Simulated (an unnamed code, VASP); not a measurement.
# InSb: VASP beside the unnamed code

Contents of INCAR:

```
  PREC = Accurate
  ENCUT = 520
  EDIFF = 1E-6
  ISMEAR = 0
  SIGMA = 0.15
  LREAL = False
  LASPH = True
  NELM = 80
  ALGO = Normal
  ISIF = 2
  LWAVE = False
  LCHARG = False
  GGA = PE
  NBANDS = 16
```

File KPOINTS:

```
regular mesh
0
Gamma
  20 10 20
```

File POSCAR:

```
InSb
1.0
    3.0910243995      0.0000000000      0.0000000000
    0.0000000000      6.2338261872      0.0000000000
    0.0000000000      0.0000000000      3.2452863072
In Sb
1 1
Direct
    0.0000000000      0.0000000000      0.1245711321
    0.0000000000      0.5000000000      0.1254288679
```

Input for the unnamed code:

```yaml
crystal:
  lattice:
    - [3.0910243995, 0.0, 0.0]
    - [0.0, 6.2338261872, 0.0]
    - [0.0, 0.0, 3.2452863072]
  atoms:
    - { symbol: In, position: [0.0, 0.0, 0.1245711321] }
    - { symbol: Sb, position: [0.0, 0.5, 0.1254288679] }
basis:
  ecutwfc: 420
kpoints:
  mp_grid: { grid: [20, 10, 20] }
hamiltonian:
  xc: pbe
scf:
  occupations: { method: gaussian, width: 0.15 }
output:
  forces: true
  stress: true
  eigenvalues: true
```

Change from the starting cell: strain +0.000 along x and y, +0.050 along z, atoms carried along.

Alike in both runs: task single point; functional PBE; k mesh 20 × 10 × 20; occupations gaussian, width 0.15 eV; no spin polarisation.

```csv
,VASP,unnamed code
version,VASP 6.6.1,unnamed code
potentials or method,"VASP PAW PBE potentials, release 64 (In_d, Sb), cutoff 520 eV","scalar-relativistic, plane waves, PAW"
valence electrons in the cell,18,28
```

The unnamed code gave:

| Item | Value |
| --- | --- |
| gap on the k mesh at the Fermi level (eV) | none |
| pressure (GPa) | -1.7 |
| traceless stress, the component that is largest in VASP (GPa) | -1.90 |

Problem. Estimate VASP's values.

Solution. gap on the k mesh at the Fermi level (eV): none; pressure (GPa): -1.8; traceless stress, the component that is largest in VASP (GPa): -1.91.

A gap of «none» marks a metal or a gap that the smearing closes. The functional is the same, so the differences come from potentials, cutoffs and numerics. VASP's potentials hold 18 valence electrons a cell and the unnamed code's 28, so a difference there can come from the potentials and not from the codes.

Neither program's run includes spin-orbit coupling.

Time and hardware:

|  | VASP | unnamed code |
| --- | --- | --- |
| wall time | not given | 44 s |
| run on | 1 core | 2 threads |
| processor | Intel Xeon 8259CL | Intel Xeon at 2.7 GHz |
| launch command | `mpirun -np 1 vasp_std > vasp.out` | `dft run input.yaml --threads 2 --pin off --max-ram 5120MiB --backend cpu --events-out ev --progress --plain --runs-dir out` |

Each run was timed once on a shared host, so it is rough. A run may also have computed things that aren't shown. The unnamed code was a development build.
